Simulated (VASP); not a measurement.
# LaAsN4 (I4_1/amd) in VASP: single point with PBE

Aim: the single point of LaAsN4 with PBE.

Everything below comes from runs of VASP 6.6.1. Logs are shortened: lines on timing, memory, paths and dates and some standing lists are left out, and cuts for length are marked.

## (1) The cell of the first run

Symmetry: I4_1/amd, No. 141, tetragonal system. The conventional cell has a = 7.259 Å, b = 7.259 Å, c = 6.473 Å, α = 90.00°, β = 90.00°, γ = 90.00°. N (site symmetry m) has 1 As at 1.75 Å and 1 La at 2.33 Å within 2.4 Å. As (site symmetry -4m2) has 4 N at 1.75 Å within 2.3 Å. La (site symmetry -4m2) has 8 N at 2.33 to 2.52 Å within 3.1 Å.

## (2) Single point, PBE

INCAR

```
SYSTEM = LaAsN4
ALGO = Normal ; EDIFF = 1E-6
ENCUT = 700 ; GGA = PE
GGA_COMPAT = .FALSE. ; ISIF = 2
ISMEAR = -1 ; LASPH = .TRUE.
LCHARG = .FALSE. ; LMAXMIX = 6
LREAL = .FALSE. ; LWAVE = .FALSE.
NBANDS = 58 ; NELM = 200
PREC = Accurate ; SIGMA = 0.1
```

KPOINTS

```
k-points
0
G
  5 5 5
  0 0 0
```

POSCAR

```
LaAsN4
1.0
   -3.6293090000      3.6293090000      3.2364960000
    3.6293090000     -3.6293090000      3.2364960000
    3.6293090000      3.6293090000     -3.2364960000
N As La
8 2 2
Direct
    0.5144973526      0.3277889426      0.1867084099
    0.0777889426      0.3910805327      0.3132915901
    0.1410805327      0.3277889426      0.8132915901
    0.0777889426      0.7644973526      0.6867084099
    0.2355026474      0.9222110574      0.3132915901
    0.6722110574      0.4855026474      0.8132915901
    0.6089194673      0.9222110574      0.6867084099
    0.6722110574      0.8589194673      0.1867084099
    0.5000000000      0.5000000000      0.0000000000
    0.2500000000      0.7500000000      0.5000000000
    0.0000000000      0.0000000000      0.0000000000
    0.7500000000      0.2500000000      0.5000000000
```

Potentials or basis: VASP PAW PBE potentials, release 64 (N, As_d, La).

Launch:

```
$ cat potpaw_PBE.64/N/POTCAR potpaw_PBE.64/As_d/POTCAR potpaw_PBE.64/La/POTCAR > POTCAR
$ mpirun -np 1 vasp_std > vasp.out
```

OUTCAR:

```text
SYSTEM = LaAsN4
   EDIFF = 1E-6
   ENCUT = 700
   GGA = PE
   ISIF = 2
   ISMEAR = -1
   LASPH = .TRUE.
   LREAL = .FALSE.
   NELM = 200
   PREC = Accurate

 ion  position               nearest neighbor table
   1  0.514  0.328  0.187-   9 1.75  12 2.33  11 2.52
   2  0.078  0.391  0.313-  10 1.75  11 2.33  12 2.52
   3  0.141  0.328  0.813-   9 1.75  12 2.33  11 2.52
   4  0.078  0.764  0.687-  10 1.75  11 2.33  12 2.52
   5  0.236  0.922  0.313-  10 1.75  11 2.33  12 2.52
   6  0.672  0.486  0.813-   9 1.75  12 2.33  11 2.52
   7  0.609  0.922  0.687-  10 1.75  11 2.33  12 2.52
   8  0.672  0.859  0.187-   9 1.75  12 2.33  11 2.52
   9  0.500  0.500  0.000-   3 1.75   8 1.75   6 1.75   1 1.75  11 3.24  11 3.24
  10  0.250  0.750  0.500-   2 1.75   7 1.75   5 1.75   4 1.75  12 3.24  12 3.24
  11  0.000  0.000  0.000-   4 2.33   5 2.33   2 2.33   7 2.33   3 2.52   8 2.52   1 2.52   6 2.52
                             9 3.24   9 3.24
  12  0.750  0.250  0.500-   1 2.33   6 2.33   3 2.33   8 2.33   7 2.52   2 2.52   4 2.52   5 2.52
                            10 3.24  10 3.24

  LATTYP: Found a body centered tetragonal cell.
 ALAT       =     7.2586180000
 C/A-ratio  =     0.8917664492

  Lattice vectors:

 A1 = (  -3.6293090000,   3.6293090000,   3.2364960000)
 A2 = (   3.6293090000,  -3.6293090000,   3.2364960000)
 A3 = (   3.6293090000,   3.6293090000,  -3.2364960000)

Analysis of symmetry for initial positions (statically):
=====================================================================
 Subroutine PRICEL returns:
 Original cell was already a primitive cell.

 Routine SETGRP: Setting up the symmetry group for a
 body centered tetragonal supercell.

 Subroutine GETGRP returns: Found 16 space group operations
 (whereof  8 operations were pure point group operations)
 out of a pool of 16 trial point group operations.

The static configuration has the point symmetry D_2d.
 The point group associated with its full space group is D_4h.

Analysis of symmetry for dynamics (positions and initial velocities):
=====================================================================
 Subroutine PRICEL returns:
 Original cell was already a primitive cell.

 Routine SETGRP: Setting up the symmetry group for a
 body centered tetragonal supercell.
[... 125 lines left out ...]
   ISIF   =      2    stress and relaxation
   ISYM   =      2    0-nonsym 1-usesym 2-fastsym
   POTIM  = 0.5000    time-step for ionic-motion
   TEBEG  =    0.0;   TEEND  =   0.0 temperature during run
   PSTRESS=    0.0 pullay stress
   NELECT =      92.0000    total number of electrons
   NUPDOWN=      -1.0000    fix difference up-down
   EMIN   =  10.00;   EMAX   =-10.00  energy-range for DOS
   EFERMI =   0.00;   METHOD = LEGACY
   ISMEAR =    -1;   SIGMA  =   0.10  broadening in eV -4-tet -1-fermi 0-gaus
   EFERMI_NEDOS =   21; number of points for ismear=-14 and -15
   IALGO  =     38    algorithm
   IMIX   =      4    mixing-type and parameters
     AMIX     =   0.40;   BMIX     =  1.00
     AMIX_MAG =   1.60;   BMIX_MAG =  1.00
  volume/ion in A,a.u.               =      14.21        95.90
  Fermi-wavevector in a.u.,A,eV,Ry     =   1.332733  2.518500 24.166355  1.776177
  Thomas-Fermi vector in A             =   2.461645
   LORBIT       =      0    0 simple, 1 ext, 2 COOP (PROOUT), +10 PAW based schemes
   GGA     = PE    functional components
   LHFCALC =     F    Hartree Fock is set to
   AEXX    =    0.0000 exact exchange contribution
   IVDW    =     0    specifies the selected vdW correction
   LEPSILON=     F    determine dielectric tensor
   LRPA    =     F    only Hartree local field effects (RPA)
 non-spin polarized calculation
  energy-cutoff  :      700.00
  volume of cell :      170.52
 maximum number of plane-waves:      7200
 NGX is ok and might be reduce to    54

 number of electron      92.0000011 magnetization

 Free energy of the ion-electron system (eV)
  ---------------------------------------------------
  ext. energy  EPLUGINS =         0.00000000
  ---------------------------------------------------
  free energy    TOTEN  =       -75.34277672 eV

  energy without entropy =      -74.84530540  energy(sigma->0) =      -75.09404106

 E-fermi :   3.7030     XC(G=0): -10.4554

 val. band max:        3.7010149946   @ k =   0.4000   0.2000   0.0000
 cond. band min:       3.7101825507   @ k =  -0.2000  -0.4000   0.2000
 fundamental gap:      0.0091675562
 Fermi energy:         3.7030137725

 k-point     1 :       0.0000    0.0000    0.0000
  band No.  band energies     occupation
      1     -31.7044      2.00000
      2     -31.7044      2.00000
      3     -31.7043      2.00000
      4     -31.7043      2.00000
      5     -31.6905      2.00000
      6     -31.6895      2.00000
[... 1087 lines left out ...]
     57       9.8208      0.00000
     58       9.8816      0.00000

------------------------ aborting loop because EDIFF is reached ----------------------------------------

  FORCE on cell =-STRESS in cart. coord.  units (eV):
  Direction    XX          YY          ZZ          XY          YZ          ZX
  --------------------------------------------------------------------------------------
  -------------------------------------------------------------------------------------
  Total       17.7425236     17.7425236     18.7087230      0.0000000      0.0000000      0.0000000
  in kB      166.7028472    166.7028472    175.7809348      0.0000000      0.0000000      0.0000000
  external PRESSURE =     169.7288764 kB  Pullay stress =       0.0000000 kB

 VOLUME and BASIS-vectors are now :
 -----------------------------------------------------------------------------
  energy-cutoff  :      700.00
  volume of cell :      170.52
      direct lattice vectors                 reciprocal lattice vectors
    -3.629309000  3.629309000  3.236496000     0.000000000  0.137767272  0.154488064
     3.629309000 -3.629309000  3.236496000     0.137767272  0.000000000  0.154488064
     3.629309000  3.629309000 -3.236496000     0.137767272  0.137767272  0.000000000

 POSITION                                       TOTAL-FORCE (eV/Angst)
 -----------------------------------------------------------------------------------
     -0.00000      1.35525      2.12178        -0.000000     -0.076010      0.059294
      2.27406      0.00000      0.50353         0.076010      0.000000      0.059294
      3.62931      2.27406     -1.11472         0.000000      0.076010      0.059294
      4.98455     -0.00000      0.50353        -0.076010      0.000000      0.059294
      3.62931     -1.35525      2.73297        -0.000000      0.076010     -0.059294
      2.27406      3.62931      1.11472         0.076010      0.000000     -0.059294
      3.62931      1.35525      2.73297        -0.000000     -0.076010     -0.059294
      1.35525      0.00000      4.35122        -0.076010      0.000000     -0.059294
      0.00000      0.00000      3.23650        -0.000000      0.000000      0.000000
      3.62931     -0.00000      1.61825        -0.000000      0.000000      0.000000
      0.00000      0.00000      0.00000        -0.000000      0.000000      0.000000
     -0.00000      3.62931      1.61825        -0.000000      0.000000      0.000000
 -----------------------------------------------------------------------------------
    total drift:                                0.000000      0.000000     -0.000000

  FREE ENERGIE OF THE ION-ELECTRON SYSTEM (eV)
  ---------------------------------------------------
  free  energy   TOTEN  =       -75.3427767180 eV

  energy  without entropy=      -74.8453054038  energy(sigma->0) =      -75.09404106
```

OSZICAR:

```text
N       E                     dE             d eps       ncg     rms          rms(c)
DAV:   1     0.148715936858E+04    0.14872E+04   -0.40418E+04  2952   0.593E+03
DAV:   2     0.431555996626E+03   -0.10556E+04   -0.97267E+03  2160   0.133E+03
DAV:   3     0.569638996133E+02   -0.37459E+03   -0.33579E+03  2226   0.341E+02
DAV:   4    -0.650795475817E+02   -0.12204E+03   -0.11583E+03  2990   0.158E+02
DAV:   5    -0.819718768866E+02   -0.16892E+02   -0.15781E+02  3744   0.696E+01    0.202E+01
DAV:   6    -0.754565220910E+02    0.65154E+01   -0.39968E+01  3746   0.410E+01    0.990E+00
DAV:   7    -0.753345793986E+02    0.12194E+00   -0.55431E+00  3736   0.139E+01    0.432E+00
DAV:   8    -0.753358819352E+02   -0.13025E-02   -0.59996E-01  3688   0.854E+00    0.132E+00
DAV:   9    -0.753403788236E+02   -0.44969E-02   -0.12388E-01  3632   0.223E+00    0.374E-01
DAV:  10    -0.753421800870E+02   -0.18013E-02   -0.16206E-02  3832   0.929E-01    0.173E-01
DAV:  11    -0.753425671181E+02   -0.38703E-03   -0.27273E-03  3888   0.346E-01    0.804E-02
DAV:  12    -0.753427540230E+02   -0.18690E-03   -0.57876E-04  3816   0.179E-01    0.199E-02
DAV:  13    -0.753427736350E+02   -0.19612E-04   -0.81564E-05  3624   0.669E-02    0.156E-02
DAV:  14    -0.753427767758E+02   -0.31408E-05   -0.34620E-05  3856   0.354E-02    0.608E-03
DAV:  15    -0.753427767180E+02    0.57782E-07   -0.30961E-06  1992   0.140E-02
   1 F= -.75342777E+02 E0= -.75094041E+02  d E =-.497471E+00
```

It took 8.4 min on 1 thread of Intel Xeon Platinum 8559C (Emerald Rapids), shared host; peak memory 0.51 GiB.

What came out:

- Free energy: -75.3428 eV
- Pressure: 17.0 GPa
- Largest force: 0.096 eV/Å
- Band gap on the k mesh: zero (bands 46 and 47 overlap by 0.26 eV)

Forces on the atoms (eV/Å):
```
N    0.000 -0.076  0.059
N    0.076  0.000  0.059
N    0.000  0.076  0.059
N   -0.076  0.000  0.059
N    0.000  0.076 -0.059
N    0.076  0.000 -0.059
N    0.000 -0.076 -0.059
N   -0.076  0.000 -0.059
As   0.000  0.000  0.000
As   0.000  0.000  0.000
La   0.000  0.000  0.000
La   0.000  0.000  0.000
```

Caveat: the cell stands under pressure; spin-orbit coupling is left out, which moves the levels of the heavy elements.
